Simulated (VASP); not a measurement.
BP, 2 atoms in the cell. The structure is cubic, space group F-43m (No. 216). Conventional cell: a = 4.568 Å, b = 4.568 Å, c = 4.568 Å, α = 90.00°, β = 90.00°, γ = 90.00°. P (site symmetry -43m) has 4 B at 1.98 Å within 2.6 Å. B (site symmetry -43m) has 4 P at 1.98 Å within 2.6 Å. 

- Program: VASP 6.6.1
- Task: relaxation of cell and atoms
- Functional: MS2
- Potentials or basis: VASP PAW PBE potentials, release 64 (P, B)
- Cutoff: 480 eV
- k mesh: 7 × 7 × 7
- Occupations: gaussian, width 0.03 eV
- Spin: no spin polarisation
- Tolerance level: tight
- Purpose: cell
- Passes: 2
- Further INCAR settings: ALGO = Normal; EDIFF = 1e-06

Potentials or basis: VASP PAW PBE potentials, release 64 (P, B).

The run is started by

```sh
$ cat potpaw_PBE.64/P/POTCAR potpaw_PBE.64/B/POTCAR > POTCAR
$ cp INCAR.step1 INCAR
$ cp POSCAR.step1 POSCAR
$ mpirun -np 1 vasp_std > vasp.out
$ cp CONTCAR POSCAR
$ mpirun -np 1 vasp_std > vasp.out
$ cp CONTCAR POSCAR
$ cp INCAR.step3 INCAR
$ mpirun -np 1 vasp_std > vasp.out
```

Hardware: 1 thread of Intel(R) Xeon(R) Platinum 8259CL CPU @ 2.50GHz (Skylake/Cascade Lake), on a shared host.

Estimate the wall time of this run.

Run time: 76 s on 1 thread of Intel(R) Xeon(R) Platinum 8259CL CPU @ 2.50GHz (Skylake/Cascade Lake), with other jobs on the host, peak memory 0.14 GiB. Counts: k points 20, ion steps 4.
